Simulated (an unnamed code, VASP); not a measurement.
## Two plane-wave programs on Mo

```
CELL_PARAMETERS angstrom
4.59398 0.00000 0.00000
-2.29699 3.97850 0.00000
0.00000 0.00000 2.51861
ATOMIC_POSITIONS crystal
Mo 0.00000 0.00000 0.00000
Mo 0.33333 0.66667 0.50000
Mo 0.66667 0.33333 0.50000
```

Alike in both runs: functional LDA; k mesh 8 × 8 × 11; occupations fermi-dirac, width 0.1 eV; no spin polarisation.

The unnamed code relaxed the structure, and its values are those at the end. VASP's run is a single point on that final structure, the one shown.

|  | VASP | unnamed code |
| --- | --- | --- |
| version | VASP 6.6.1 | unnamed code |
| potentials or method | VASP PAW LDA potentials, release 64 (Mo_sv), cutoff 520 eV | plane waves (420 eV) with PAW, scalar-relativistic |
| valence electrons in the cell | 42 | 42 |

The unnamed code gave:

| Quantity | Value |
| --- | --- |
| pressure (GPa) | 0.0 |

What did VASP give for the same quantities?

Pressure (GPa): 1.2.

LDA's correlation is that of Perdew and Zunger in VASP and of Perdew and Wang (1992) in the unnamed code.
